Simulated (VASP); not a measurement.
# SiC5 (Cmmm) in VASP: a series of runs

SiC5 is run at these levels: PBE; tasks: relaxation of cell and atoms, single point.

Everything below comes from runs of VASP 6.6.1. Logs are shortened: lines on timing, memory, paths and dates and some standing lists are left out, and cuts for length are marked.

## Step 1: The cell of the first run

Symmetry: Cmmm, No. 65, orthorhombic system. The conventional cell has a = 4.166 Å, b = 6.565 Å, c = 5.906 Å, α = 90.00°, β = 90.00°, γ = 90.00°. Within 2.8 Å of Si (site symmetry mmm) lie 2 C at 2.08 Å. C (site symmetry m) has 3 C at 1.48 to 1.75 Å within 2.0 Å. Within 2.8 Å of C (site symmetry mmm) lie 2 Si at 2.08 Å.

The cell was generated, and may not be a known phase.

## Step 2: Relaxation of cell and atoms, PBE, collinear spin

File INCAR:

```
SYSTEM = SiC5
PREC = Accurate
ENCUT = 600
EDIFF = 1E-6
ISMEAR = 0
SIGMA = 0.1
LREAL = .FALSE.
LASPH = .TRUE.
NELM = 150
ALGO = Normal
ISIF = 3
LWAVE = .FALSE.
LCHARG = .FALSE.
ISPIN = 2
MAGMOM = 0 1 1 1 1 1
LORBIT = 11
GGA = PE
IBRION = 2
NSW = 90
EDIFFG = -0.04
```

File KPOINTS:

```
regular mesh
0
G
  6 6 4
  0 0 0
```

File POSCAR:

```
SiC5
1.0
    2.0828393400     -3.2825948600      0.0000000000
    2.0828393400      3.2825948600      0.0000000000
    0.0000000000      0.0000000000      5.9062066300
Si C
1 5
Direct
    0.5000000000      0.5000000000      0.5000000000
    0.1975508600      0.4468276100      0.0000000000
    0.8024491400      0.5531723900      0.0000000000
    0.4468276100      0.1975508600      0.0000000000
    0.5531723900      0.8024491400      0.0000000000
    0.0000000000      0.0000000000      0.5000000000
```

Potentials or basis: VASP PAW PBE potentials, release 64 (Si, C).

The run is started by

```
cat potpaw_PBE.64/Si/POTCAR potpaw_PBE.64/C/POTCAR > POTCAR
mpirun -np 1 vasp_std > vasp.out
```

OUTCAR:

```text
SYSTEM = SiC5
   PREC = Accurate
   ENCUT = 600
   EDIFF = 1E-6
   ISMEAR = 0
   LREAL = .FALSE.
   LASPH = .TRUE.
   NELM = 150
   ISIF = 3
   ISPIN = 2
   LORBIT = 11
   GGA = PE
   IBRION = 2
   NSW = 90
   EDIFFG = -0.04

 ion  position               nearest neighbor table
   1  0.500  0.500  0.500-   6 2.08   6 2.08
   2  0.198  0.447  0.000-   5 1.48   4 1.64   3 1.75
   3  0.802  0.553  0.000-   4 1.48   5 1.64   2 1.75
   4  0.447  0.198  0.000-   3 1.48   2 1.64   5 1.75
   5  0.553  0.802  0.000-   2 1.48   3 1.64   4 1.75
   6  0.000  0.000  0.500-   1 2.08   1 2.08

  LATTYP: Found a base centered orthorhombic cell.
 ALAT       =     4.1656786800
 B/A-ratio  =     1.5760192334
 C/A-ratio  =     1.4178257815

  Lattice vectors:

 A1 = (   2.0828393400,  -3.2825948600,   0.0000000000)
 A2 = (   2.0828393400,   3.2825948600,   0.0000000000)
 A3 = (   0.0000000000,   0.0000000000,   5.9062066300)

Analysis of symmetry for initial positions (statically):
=====================================================================
 Subroutine PRICEL returns:
 Original cell was already a primitive cell.

 Routine SETGRP: Setting up the symmetry group for a
 base centered orthorhombic supercell.

 Subroutine GETGRP returns: Found  8 space group operations
 (whereof  8 operations were pure point group operations)
 out of a pool of  8 trial point group operations.

The static configuration has the point symmetry D_2h.

Analysis of symmetry for dynamics (positions and initial velocities):
=====================================================================
 Subroutine PRICEL returns:
 Original cell was already a primitive cell.

 Routine SETGRP: Setting up the symmetry group for a
 base centered orthorhombic supercell.

 Subroutine GETGRP returns: Found  8 space group operations
 (whereof  8 operations were pure point group operations)
 out of a pool of  8 trial point group operations.

The dynamic configuration has the point symmetry D_2h.

Analysis of structural, dynamic, and magnetic symmetry:
=====================================================================
 Subroutine PRICEL returns:
 Original cell was already a primitive cell.

 Routine SETGRP: Setting up the symmetry group for a
 base centered orthorhombic supercell.

 Subroutine GETGRP returns: Found  8 space group operations
 (whereof  8 operations were pure point group operations)
[... 123 lines left out ...]
   EMIN   =  10.00;   EMAX   =-10.00  energy-range for DOS
   EFERMI =   0.00;   METHOD = LEGACY
   ISMEAR =     0;   SIGMA  =   0.10  broadening in eV -4-tet -1-fermi 0-gaus
   EFERMI_NEDOS =   21; number of points for ismear=-14 and -15
   IALGO  =     38    algorithm
   IMIX   =      4    mixing-type and parameters
     AMIX     =   0.40;   BMIX     =  1.00
     AMIX_MAG =   1.60;   BMIX_MAG =  1.00
  volume/ion in A,a.u.               =      13.46        90.84
  Fermi-wavevector in a.u.,A,eV,Ry     =   1.092466  2.064462 16.238314  1.193482
  Thomas-Fermi vector in A             =   2.228732
   LORBIT       =     11    0 simple, 1 ext, 2 COOP (PROOUT), +10 PAW based schemes
   GGA     = PE    functional components
   LHFCALC =     F    Hartree Fock is set to
   AEXX    =    0.0000 exact exchange contribution
   IVDW    =     0    specifies the selected vdW correction
   LEPSILON=     F    determine dielectric tensor
   LRPA    =     F    only Hartree local field effects (RPA)
 conjugate gradient relaxation of ions
 spin polarized calculation
 Gauss-broadening in eV      SIGMA  =   0.10
  energy-cutoff  :      600.00
  volume of cell :       80.76
 maximum number of plane-waves:      2734
   NGX = 15   NGY = 15   NGZ = 23

--------------------------------------- Ionic step        1  -------------------------------------------

 number of electron      24.0000001 magnetization       0.4860822

 Free energy of the ion-electron system (eV)
  ---------------------------------------------------
  ext. energy  EPLUGINS =         0.00000000
  ---------------------------------------------------
  free energy    TOTEN  =       -37.62087000 eV

  energy without entropy =      -37.60311810  energy(sigma->0) =      -37.61199405

------------------------ aborting loop because EDIFF is reached ----------------------------------------

  FORCE on cell =-STRESS in cart. coord.  units (eV):
  Direction    XX          YY          ZZ          XY          YZ          ZX
  --------------------------------------------------------------------------------------
  -------------------------------------------------------------------------------------
  Total      -13.7192336    -28.3991118     -0.4379278      0.0000000      0.0000000      0.0000000
  in kB     -272.1627867   -563.3828862     -8.6876316      0.0000000      0.0000000      0.0000000
  external PRESSURE =    -281.4111015 kB  Pullay stress =       0.0000000 kB
[... 2248 lines left out ...]
     18      11.5807      0.00000
     19      11.8646      0.00000

 [... further k-points ...]

[... ionic steps 4 to 40 ...]

--------------------------------------- Ionic step       41  -------------------------------------------

 number of electron      24.0000003 magnetization      -0.0005356

 number of electron      24.0000003 magnetization       0.0001576
[... 77 lines left out ...]
--------------------------------------- Ionic step       43  -------------------------------------------

 number of electron      24.0000003 magnetization       0.0024697

 Free energy of the ion-electron system (eV)
  ---------------------------------------------------
  ext. energy  EPLUGINS =         0.00000000
  ---------------------------------------------------
  free energy    TOTEN  =       -44.30295673 eV

  energy without entropy =      -44.29141768  energy(sigma->0) =      -44.29718721

 E-fermi :   2.8209     XC(G=0):  -9.0724

 val. band max:        2.8012801150   @ k =   0.1667   0.1667   0.5000
 cond. band min:       2.8216724622   @ k =   0.5000   0.1667   0.2500
 fundamental gap:      0.0203923472
 Fermi energy:         2.8209407241
[... 1095 lines left out ...]
  FREE ENERGIE OF THE ION-ELECTRON SYSTEM (eV)
  ---------------------------------------------------
  free  energy   TOTEN  =       -44.3029567324 eV

  energy  without entropy=      -44.2914176793  energy(sigma->0) =      -44.29718721

 reached required accuracy - stopping structural energy minimisation

 total charge

# of ion       s       p       d       tot
------------------------------------------
    1        0.842   0.545   0.000   1.387
    2        0.892   1.848   0.000   2.740
    3        0.892   1.848   0.000   2.740
    4        0.892   1.848   0.000   2.740
    5        0.892   1.848   0.000   2.740
    6        0.927   1.170   0.000   2.097
--------------------------------------------------
tot          5.338   9.107   0.000  14.445

 magnetization (x)

# of ion       s       p       d       tot
------------------------------------------
    1       -0.000  -0.000   0.000  -0.000
    2        0.000   0.000   0.000   0.000
    3        0.000   0.000   0.000   0.000
    4        0.000   0.000   0.000   0.000
    5        0.000   0.000   0.000   0.000
    6        0.000   0.002   0.000   0.002
--------------------------------------------------
tot          0.000   0.002   0.000   0.002
```

CONTCAR:

```text
SiC5
   1.00000000000000
     2.3586144488496985   -2.3528897884081750    0.0000000000000000
     2.3586144488496985    2.3528897884081750    0.0000000000000000
     0.0000000000000000    0.0000000000000000    7.2469306558535003
  Si              C
     1     5
Direct
     0.5000000000000000    0.5000000000000000    0.5000000000000000
     0.1992812753811097    0.5002102142751667    0.0000000000000000
     0.8007187246188906    0.4997897857248337    0.0000000000000000
     0.5002102142751667    0.1992812753811097    0.0000000000000000
     0.4997897857248337    0.8007187246188906    0.0000000000000000
     0.0000000000000000    0.0000000000000000    0.5000000000000000

  0.00000000E+00  0.00000000E+00  0.00000000E+00
  0.00000000E+00  0.00000000E+00  0.00000000E+00
  0.00000000E+00  0.00000000E+00  0.00000000E+00
  0.00000000E+00  0.00000000E+00  0.00000000E+00
  0.00000000E+00  0.00000000E+00  0.00000000E+00
  0.00000000E+00  0.00000000E+00  0.00000000E+00
```

It took 26 min on 1 thread of Intel Xeon 6975P-C (Granite Rapids), shared host; peak memory 0.32 GiB.

Results:

```yaml
Free_energy: -44.3030 eV
Relaxed_volume: 13.41 Å³/atom
Relaxed_cell: a = 3.332 Å, b = 3.332 Å, c = 7.247 Å, α = 90.00°, β = 90.00°, γ = 89.86°
Space_group_after_relaxing_to_0.1_Å: P4/mmm (No. 123)
Energy_gained_by_relaxing: 1113.7 meV/atom
Ionic_steps: 43
Pressure_after_relaxing: 0.1 GPa
Largest_force_after_relaxing: 0.024 eV/Å
Band_gap_on_the_k_mesh: zero (filled and empty bands overlap)
Net_moment: 0.00 μB per cell
Valence_electrons_inside_the_program's_atomic_spheres: Si 1.39; C 2.74, 2.10 (each value once)
```

Forces on the atoms (eV/Å):
```
Si   0.000  0.000  0.000
C    0.015 -0.019  0.000
C   -0.015  0.019  0.000
C    0.015  0.019  0.000
C   -0.015 -0.019  0.000
C    0.000  0.000  0.000
```

The path:
| step | energy change (eV) | largest force (eV/Å) | pressure (GPa) | volume (Å³) |
| --- | --- | --- | --- | --- |
| 1 | 0.0000 | 3.5881 | -28.14 | 80.76 |
| 3 | -3.8178 | 6.5784 | 2.12 | 65.85 |
| 5 | -5.1195 | 1.8174 | 12.13 | 61.87 |
| 7 | -5.5436 | 2.1198 | 2.50 | 63.94 |
| 9 | -5.8546 | 1.5962 | 1.79 | 65.32 |
| 11 | -6.3963 | 0.3707 | -0.59 | 69.35 |
| 13 | -6.4808 | 1.1627 | -0.06 | 70.18 |
| 15 | -6.4607 | 1.2227 | 2.73 | 72.89 |
| 17 | -6.5847 | 0.1771 | 1.45 | 71.64 |
| 19 | -6.6026 | 0.3650 | 0.27 | 73.07 |
| 21 | -6.6187 | 0.2263 | 0.09 | 73.80 |
| 23 | -6.6461 | 0.9959 | -0.40 | 77.08 |
| 25 | -6.6561 | 0.7605 | -0.38 | 77.89 |
| 27 | -6.6559 | 0.7747 | -0.10 | 81.52 |
| 29 | -6.6684 | 0.3291 | -0.24 | 79.68 |
| 31 | -6.6698 | 0.5472 | 0.36 | 79.48 |
| 33 | -6.6756 | 0.0984 | 0.11 | 79.57 |
| 35 | -6.6764 | 0.1121 | 0.21 | 79.58 |
| 37 | -6.6797 | 0.0466 | 0.60 | 79.74 |
| 39 | -6.6803 | 0.0701 | 0.86 | 79.83 |
| 41 | -6.6819 | 0.0927 | 0.17 | 80.35 |
| 43 | -6.6821 | 0.0242 | 0.07 | 80.43 |

Final structure:
```
CELL_PARAMETERS angstrom
2.35861 -2.35289 0.00000
2.35861 2.35289 0.00000
0.00000 0.00000 7.24693
ATOMIC_POSITIONS crystal
Si 0.50000 0.50000 0.50000
C 0.19928 0.50021 0.00000
C 0.80072 0.49979 0.00000
C 0.50021 0.19928 0.00000
C 0.49979 0.80072 0.00000
C 0.00000 0.00000 0.50000
```

Caveat: a cell axis changed by over 15 % at a fixed basis, so the end point is rough.

## Step 3: Single point, PBE

File INCAR:

```
SYSTEM = SiC5
PREC     = Accurate       ! precision mode
ENCUT    = 600            ! plane-wave cutoff, eV
EDIFF    = 1E-6           ! SCF threshold, eV
ISMEAR   = 0              ! smearing method
SIGMA    = 0.1            ! smearing width, eV
LREAL    = .FALSE.        ! projectors in reciprocal space
LASPH    = .TRUE.         ! aspherical terms in the spheres
NELM     = 120            ! most SCF steps
ALGO     = Normal         ! electronic algorithm
ISIF     = 2              ! what is computed and relaxed
LWAVE    = .FALSE.        ! write WAVECAR
LCHARG   = .TRUE.         ! write CHGCAR
GGA      = PE             ! functional
LELF     = .TRUE.         ! ELF
LVHAR    = .TRUE.       
NBANDS   = 21             ! bands
GGA_COMPAT= .FALSE.
```

KPOINTS is that of step 2.

POSCAR is that of step 2.

Potentials or basis: VASP PAW PBE potentials, release 64 (Si, C).

The run is started by

```
cat potpaw_PBE.64/Si/POTCAR potpaw_PBE.64/C/POTCAR > POTCAR
mpirun -np 1 vasp_std > vasp.out
```

OUTCAR:

```text
SYSTEM = SiC5
   PREC = Accurate
   ENCUT = 600
   EDIFF = 1E-6
   ISMEAR = 0
   LREAL = .FALSE.
   LASPH = .TRUE.
   NELM = 120
   ISIF = 2
   GGA = PE

 ion  position               nearest neighbor table
   1  0.500  0.500  0.500-   6 2.08   6 2.08
   2  0.198  0.447  0.000-   5 1.48   4 1.64   3 1.75
   3  0.802  0.553  0.000-   4 1.48   5 1.64   2 1.75
   4  0.447  0.198  0.000-   3 1.48   2 1.64   5 1.75
   5  0.553  0.802  0.000-   2 1.48   3 1.64   4 1.75
   6  0.000  0.000  0.500-   1 2.08   1 2.08

  LATTYP: Found a base centered orthorhombic cell.
[... 782 lines left out ...]
  -------------------------------------------------------------------------------------
  Total      -13.9852708    -28.5848288     -0.3560763     -0.0000000      0.0000000      0.0000000
  in kB     -277.4404455   -567.0671495     -7.0638574     -0.0000000      0.0000000      0.0000000
  external PRESSURE =    -283.8571508 kB  Pullay stress =       0.0000000 kB

 VOLUME and BASIS-vectors are now :
 -----------------------------------------------------------------------------
  energy-cutoff  :      600.00
  volume of cell :       80.76
      direct lattice vectors                 reciprocal lattice vectors
     2.082839340 -3.282594860  0.000000000     0.240056922 -0.152318523  0.000000000
     2.082839340  3.282594860  0.000000000     0.240056922  0.152318523  0.000000000
     0.000000000  0.000000000  5.906206630     0.000000000  0.000000000  0.169313413

 POSITION                                       TOTAL-FORCE (eV/Angst)
 -----------------------------------------------------------------------------------
      2.08284      0.00000      2.95310         0.000000      0.000000      0.000000
      1.34214      0.81827      0.00000         2.400071      2.654447      0.000000
      2.82354     -0.81827      0.00000        -2.400071     -2.654447      0.000000
      1.34214     -0.81827      0.00000         2.400071     -2.654447      0.000000
      2.82354      0.81827      0.00000        -2.400071      2.654447      0.000000
      0.00000      0.00000      2.95310         0.000000      0.000000      0.000000
 -----------------------------------------------------------------------------------
    total drift:                               -0.000000      0.000000     -0.000000

  FREE ENERGIE OF THE ION-ELECTRON SYSTEM (eV)
  ---------------------------------------------------
  free  energy   TOTEN  =       -37.6070872466 eV

  energy  without entropy=      -37.5856017626  energy(sigma->0) =      -37.59634450
```

OSZICAR:

```text
N       E                     dE             d eps       ncg     rms          rms(c)
DAV:   1     0.693935188044E+02    0.69394E+02   -0.11781E+04  1638   0.112E+03
DAV:   2    -0.329845436756E+02   -0.10238E+03   -0.98702E+02  2252   0.190E+02
DAV:   3    -0.392200275380E+02   -0.62355E+01   -0.61370E+01  2034   0.438E+01
DAV:   4    -0.393199193820E+02   -0.99892E-01   -0.99704E-01  2093   0.643E+00
DAV:   5    -0.393221011392E+02   -0.21818E-02   -0.21814E-02  2164   0.899E-01    0.774E+00
DAV:   6    -0.381639338889E+02    0.11582E+01   -0.85221E+00  1852   0.938E+00    0.526E+00
DAV:   7    -0.377996725438E+02    0.36426E+00   -0.55946E+00  2140   0.557E+00    0.337E+00
DAV:   8    -0.376261307048E+02    0.17354E+00   -0.53785E-01  1883   0.272E+00    0.159E+00
DAV:   9    -0.376157467872E+02    0.10384E-01   -0.18153E-01  2044   0.153E+00    0.669E-01
DAV:  10    -0.376070294928E+02    0.87173E-02   -0.39006E-02  1937   0.658E-01    0.186E-01
DAV:  11    -0.376070454336E+02   -0.15941E-04   -0.14452E-03  1933   0.203E-01    0.776E-02
DAV:  12    -0.376071269045E+02   -0.81471E-04   -0.32364E-04  2062   0.862E-02    0.470E-02
DAV:  13    -0.376070863472E+02    0.40557E-04   -0.16755E-04  1942   0.452E-02    0.819E-03
DAV:  14    -0.376070872466E+02   -0.89935E-06   -0.63378E-06  1966   0.134E-02
   1 F= -.37607087E+02 E0= -.37596345E+02  d E =-.214855E-01
```

It took 60 s on 1 thread of Intel Xeon 8481C, shared host; peak memory 0.24 GiB.

Results:

```yaml
Free_energy: -37.6071 eV
Pressure: -28.4 GPa
Largest_force: 3.579 eV/Å
Band_gap_on_the_k_mesh: zero (bands 12 and 13 overlap by 1.30 eV)
```

Forces in eV/Å, atoms in the order of the input:
```
Si   0.000  0.000  0.000
C    2.400  2.654  0.000
C   -2.400 -2.654  0.000
C    2.400 -2.654  0.000
C   -2.400  2.654  0.000
C    0.000  0.000  0.000
```

Levels at points of the mesh, in eV from the Fermi level:
| k point | band 8 | band 9 | band 10 | band 11 | band 12 | band 13 | band 14 | band 15 | band 16 | band 17 |
| --- | --- | --- | --- | --- | --- | --- | --- | --- | --- | --- |
| (0.00, 0.00, 0.00) | -4.78 | -3.24 | -1.91 | -0.67 | -0.26 | 0.92 | 1.29 | 2.17 | 2.79 | 3.49 |
| (0.50, 0.00, 0.00) | -3.80 | -2.86 | -2.38 | -0.09 | 0.18 | 1.20 | 1.91 | 2.35 | 2.62 | 3.34 |
| (0.50, 0.50, 0.00) | -3.59 | -2.96 | -2.76 | -2.61 | -2.51 | -0.24 | 0.32 | 1.95 | 2.44 | 4.40 |
| (0.00, 0.00, 0.50) | -4.86 | -3.33 | -1.53 | -1.52 | -0.59 | 0.54 | 1.38 | 2.46 | 2.68 | 3.87 |
| (0.50, 0.00, 0.50) | -3.82 | -2.86 | -1.96 | -0.15 | 0.14 | 0.97 | 1.08 | 1.97 | 2.22 | 3.37 |
| (0.50, 0.50, 0.50) | -3.86 | -3.61 | -2.68 | -1.70 | -1.41 | -0.78 | 0.11 | 1.96 | 2.63 | 3.79 |

Caveat: the stress differs along the axes, from -57 to -1 GPa; forces of over 1 eV/Å act on the atoms, so gaps and moduli don't describe the material at rest.

The gap in the log of VASP goes by the Fermi energy; the results here count the filled bands.